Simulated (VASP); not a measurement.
# Al2O3 (Pm) in VASP: notebook, part 2 of 3

VASP 6.6.1. The steps go on from the part before.

## Step 3: Single point, r2SCAN (the part above a cut slid along it)

Contents of POSCAR:

```
Al2O3
1.0
    0.0000000000      0.0000000000     -2.9954281823
   -4.6289548234      0.0000000000      0.0000000000
   -0.3855919368      9.6087998631      0.0000000000
Al O
4 6
Direct
    0.5000000000      0.5087894652      0.9153998761
    0.5000000000      0.3938161748      0.2538001239
    0.0000000000      0.0222507246      0.7538001239
    0.0000000000      0.8803549154      0.4153998761
    0.5000000000      0.2001136341      0.8072010545
    0.0000000000     -0.0486971800      0.5846000000
    0.0000000000      0.2070566703      0.3072010545
    0.0000000000      0.6955489697      0.8619989455
    0.5000000000      0.7024920059      0.3619989455
    0.5000000000      0.4929528200      0.0846000000
```

Contents of INCAR.step1:

```
SYSTEM = Al2O3
PREC = Accurate
ENCUT = 660
ISMEAR = 0
SIGMA = 0.05
LREAL = .FALSE.
LASPH = .TRUE.
NELM = 120
NBANDS = 35
GGA = PE
ALGO = Normal
EDIFF = 1E-5
LWAVE = .TRUE.
LCHARG = .FALSE.
GGA_COMPAT = .FALSE.
```

Contents of INCAR.step2:

```
SYSTEM = Al2O3
PREC = Accurate
ENCUT = 660
EDIFF = 1E-6
ISMEAR = 0
SIGMA = 0.05
LREAL = .FALSE.
LASPH = .TRUE.
NELM = 120
ALGO = Normal
ISIF = 2
LWAVE = .FALSE.
LCHARG = .TRUE.
METAGGA = R2SCAN
LMIXTAU = .TRUE.
LELF = .TRUE.
LVHAR = .TRUE.
NBANDS = 35
ISTART = 1
GGA_COMPAT = .FALSE.
```

Contents of KPOINTS:

```
regular mesh
0
G
  7 5 3
  0 0 0
```

Potentials or basis: VASP PAW PBE potentials, release 64 (Al, O).

Run with:

```sh
$ cat potpaw_PBE.64/Al/POTCAR potpaw_PBE.64/O/POTCAR > POTCAR
$ cp INCAR.step1 INCAR
$ mpirun -np 1 vasp_std > vasp.out
$ cp INCAR.step2 INCAR
$ mpirun -np 1 vasp_std > vasp.out
```

OUTCAR:

```text
SYSTEM = Al2O3
   PREC = Accurate
   ENCUT = 660
   EDIFF = 1E-6
   ISMEAR = 0
   LREAL = .FALSE.
   LASPH = .TRUE.
   NELM = 120
   ISIF = 2
   METAGGA = R2SCAN
   ISTART = 1

 ion  position               nearest neighbor table
   1  0.500  0.509  0.915-  10 1.63   8 1.79   8 1.79   5 1.80   3 3.16   3 3.16   3 3.16   3 3.16
                             2 3.28
   2  0.500  0.394  0.254-  10 1.67   7 1.79   7 1.79   9 1.80   4 3.16   4 3.16   4 3.16   4 3.16
                             1 3.28
   3  0.000  0.022  0.754-   6 1.67   5 1.79   5 1.79   8 1.80   1 3.16   1 3.16   1 3.16   1 3.16
                             4 3.35
   4  0.000  0.880  0.415-   6 1.67   9 1.79   9 1.79   7 1.80   2 3.16   2 3.16   2 3.16   2 3.16
                             3 3.35
   5  0.500  0.200  0.807-   3 1.79   3 1.79   1 1.80
   6  0.000  0.951  0.585-   3 1.67   4 1.67
   7  0.000  0.207  0.307-   2 1.79   2 1.79   4 1.80
   8  0.000  0.696  0.862-   1 1.79   1 1.79   3 1.80
   9  0.500  0.702  0.362-   4 1.79   4 1.79   2 1.80
  10  0.500  0.493  0.085-   1 1.63   2 1.67

  LATTYP: Found a simple monoclinic cell.
 ALAT       =     4.6289548234
 B/A-ratio  =     0.6471068085
 C/A-ratio  =     2.0774740380
 COS(beta)  =    -0.0400967706

  Lattice vectors:

 A1 = (  -4.6289548234,   0.0000000000,   0.0000000000)
 A2 = (   0.0000000000,   0.0000000000,  -2.9954281823)
 A3 = (   0.3855919368,  -9.6087998631,   0.0000000000)

Analysis of symmetry for initial positions (statically):
=====================================================================
 Subroutine PRICEL returns:
 Original cell was already a primitive cell.

 Routine SETGRP: Setting up the symmetry group for a
 simple monoclinic supercell.

 Subroutine GETGRP returns: Found  2 space group operations
 (whereof  2 operations were pure point group operations)
 out of a pool of  4 trial point group operations.

The static configuration has the point symmetry C_1h.

Analysis of symmetry for dynamics (positions and initial velocities):
=====================================================================
 Subroutine PRICEL returns:
 Original cell was already a primitive cell.

 Routine SETGRP: Setting up the symmetry group for a
 simple monoclinic supercell.

 Subroutine GETGRP returns: Found  2 space group operations
 (whereof  2 operations were pure point group operations)
 out of a pool of  4 trial point group operations.

The dynamic configuration has the point symmetry C_1h.

 Subroutine INISYM returns: Found  2 space group operations
 (whereof  2 operations are pure point group operations),
 and found     1 'primitive' translations

----------------------------------------------------------------------------------------

                                     Primitive cell

  volume of cell :     133.2328

  direct lattice vectors                    reciprocal lattice vectors
     0.000000000  0.000000000 -2.995428182     0.000000000  0.000000000 -0.333842088
    -4.628954823  0.000000000  0.000000000    -0.216031488 -0.008669137  0.000000000
    -0.385591937  9.608799863  0.000000000     0.000000000  0.104071269  0.000000000

  length of vectors
     2.995428182  4.628954823  9.616533469     0.333842088  0.216205360  0.104071269

  position of ions in fractional coordinates (direct lattice)
[... 54 lines left out ...]
  0.285714  0.000000  0.000000      2.000000
  0.428571  0.000000  0.000000      2.000000
  0.000000  0.200000  0.000000      2.000000
  0.142857  0.200000  0.000000      4.000000
[... 16 lines left out ...]
  0.285714  0.400000  0.333333      4.000000
  0.428571  0.400000  0.333333      4.000000
 [... further k-points ...]
   k-points           NKPTS =     32   k-points in BZ     NKDIM =     32   number of bands    NBANDS=     35
   number of dos      NEDOS =    301   number of ions     NIONS =     10
   total plane-waves  NPLWV =  94080
   dimension x,y,z NGX =    28 NGY =   40 NGZ =   84
   dimension x,y,z NGXF=    56 NGYF=   80 NGZF=  168
   ions per type =               4   6
   NGX,Y,Z   is equivalent  to a cutoff of  15.54, 14.37, 14.52 a.u.
   NGXF,Y,Z  is equivalent  to a cutoff of  31.08, 28.73, 29.04 a.u.
 SYSTEM =  Al2O3
   PREC   = accura    normal or accurate (medium, high low for compatibility)
   ISTART =      1    job   : 0-new  1-cont  2-samecut
   ICHARG =      0    charge: 1-file 2-atom 10-const
   ISPIN  =      1    spin polarized calculation?
   LNONCOLLINEAR =      F non collinear calculations
   LSORBIT =      F    spin-orbit coupling
   LASPH  =      T    aspherical Exc in radial PAW
   ENCUT  =  660.0 eV  48.51 Ry    6.96 a.u.   6.27  9.70 20.14*2*pi/ulx,y,z
   NELM   =    120;   NELMIN=  2; NELMDL=  0     # of ELM steps
   EDIFF  = 0.1E-05   stopping-criterion for ELM
   LREAL  =      F    real-space projection
[... 7 lines left out ...]
   TEBEG  =    0.0;   TEEND  =   0.0 temperature during run
   PSTRESS=    0.0 pullay stress
   NELECT =      48.0000    total number of electrons
   NUPDOWN=      -1.0000    fix difference up-down
   EMIN   =  10.00;   EMAX   =-10.00  energy-range for DOS
   EFERMI =   0.00;   METHOD = LEGACY
   ISMEAR =     0;   SIGMA  =   0.05  broadening in eV -4-tet -1-fermi 0-gaus
   EFERMI_NEDOS =   21; number of points for ismear=-14 and -15
   IALGO  =     38    algorithm
   IMIX   =      4    mixing-type and parameters
     AMIX     =   0.40;   BMIX     =  1.00
     AMIX_MAG =   1.60;   BMIX_MAG =  1.00
  volume/ion in A,a.u.               =      13.32        89.91
  Fermi-wavevector in a.u.,A,eV,Ry     =   1.164890  2.201323 18.462680  1.356969
  Thomas-Fermi vector in A             =   2.301422
   LORBIT       =      0    0 simple, 1 ext, 2 COOP (PROOUT), +10 PAW based schemes
   METAGGA = R2SCAN    functional components
   LHFCALC =     F    Hartree Fock is set to
   AEXX    =    0.0000 exact exchange contribution
   IVDW    =     0    specifies the selected vdW correction
   LEPSILON=     F    determine dielectric tensor
   LRPA    =     F    only Hartree local field effects (RPA)
 non-spin polarized calculation
 Gauss-broadening in eV      SIGMA  =   0.05
  energy-cutoff  :      660.00
  volume of cell :      133.23
 maximum number of plane-waves:      5151
 NGX is ok and might be reduce to    28
   NGX = 13   NGY = 19   NGZ = 41

 number of electron      48.0000000 magnetization

 Free energy of the ion-electron system (eV)
  ---------------------------------------------------
  ext. energy  EPLUGINS =         0.00000000
  ---------------------------------------------------
  free energy    TOTEN  =       -94.78057084 eV

  energy without entropy =      -94.78057084  energy(sigma->0) =      -94.78057084

 E-fermi :   2.0357     XC(G=0):  -9.3623

 val. band max:        1.8133373782   @ k =   0.0000   0.0000   0.0000
 cond. band min:       5.9293511488   @ k =   0.0000   0.0000   0.0000
 fundamental gap:      4.1160137706
 Fermi energy:         2.0356941763

 k-point     1 :       0.0000    0.0000    0.0000
  band No.  band energies     occupation
      1     -18.3901      2.00000
      2     -18.2827      2.00000
      3     -17.1953      2.00000
      4     -17.0670      2.00000
      5     -15.7913      2.00000
      6     -15.6133      2.00000
[... 901 lines left out ...]
     34      13.1053      0.00000
     35      13.6042      0.00000

 [... further k-points ...]

------------------------ aborting loop because EDIFF is reached ----------------------------------------

  FORCE on cell =-STRESS in cart. coord.  units (eV):
  Direction    XX          YY          ZZ          XY          YZ          ZX
  --------------------------------------------------------------------------------------
  -------------------------------------------------------------------------------------
  Total       -0.5475229      2.9588003      0.3025442      0.9224621      0.0000000      0.0000000
  in kB       -6.5841829     35.5807608      3.6382157     11.0929767      0.0000000      0.0000000
  external PRESSURE =      10.8782645 kB  Pullay stress =       0.0000000 kB

 VOLUME and BASIS-vectors are now :
 -----------------------------------------------------------------------------
  energy-cutoff  :      660.00
  volume of cell :      133.23
      direct lattice vectors                 reciprocal lattice vectors
     0.000000000  0.000000000 -2.995428182     0.000000000  0.000000000 -0.333842088
    -4.628954823  0.000000000  0.000000000    -0.216031488 -0.008669137  0.000000000
    -0.385591937  9.608799863  0.000000000     0.000000000  0.104071269  0.000000000

 POSITION                                       TOTAL-FORCE (eV/Angst)
 -----------------------------------------------------------------------------------
     -2.70813      8.79589     -1.49771        -0.810622     -1.641064      0.000000
     -1.92082      2.43871     -1.49771         0.039067      0.178862      0.000000
     -0.39366      7.24311      0.00000         0.328222      0.104228      0.000000
     -4.23530      3.99149      0.00000        -0.010284     -0.031335      0.000000
     -1.23757      7.75623     -1.49771        -0.104570      0.393902      0.000000
     -4.62895      5.61730      0.00000        -0.052976     -0.042020      0.000000
     -1.07691      2.95183      0.00000        -0.000290      0.014222      0.000000
     -3.55204      8.28278      0.00000        -0.028698     -0.622377      0.000000
     -3.39139      3.47838     -1.49771         0.021839     -0.057761      0.000000
     -2.31448      0.81290     -1.49771         0.618313      1.703343      0.000000
 -----------------------------------------------------------------------------------
    total drift:                                0.000308      0.007062     -0.000000

  FREE ENERGIE OF THE ION-ELECTRON SYSTEM (eV)
  ---------------------------------------------------
  free  energy   TOTEN  =       -94.7805708395 eV

  energy  without entropy=      -94.7805708395  energy(sigma->0) =      -94.78057084
```

Wall time 17 min (1 thread of Oxide Virtual Turin-like, shared host); peak memory 0.38 GiB.

Results:

| Item | Value |
| --- | --- |
| Free energy | -94.7806 eV |
| Pressure | 1.1 GPa |
| Largest force | 1.830 eV/Å |
| Band gap on the k mesh | 4.12 eV |

Forces on the atoms (eV/Å):
```
Al  -0.811 -1.641  0.000
Al   0.039  0.179  0.000
Al   0.328  0.104  0.000
Al  -0.010 -0.031  0.000
O   -0.105  0.394  0.000
O   -0.053 -0.042  0.000
O    0.000  0.014  0.000
O   -0.029 -0.622  0.000
O    0.022 -0.058  0.000
O    0.618  1.703  0.000
```

Stress tensor (GPa, compression positive):
```
-0.66  1.11  0.00
 1.11  3.56  0.00
 0.00  0.00  0.36
```

Caveat: the cell differs from its parent crystal (the part above a cut slid along it); the PAW data sets were made with another functional, which shifts forces and pressure a little. A k mesh can miss the band edges.

[end of part 2 of 3]
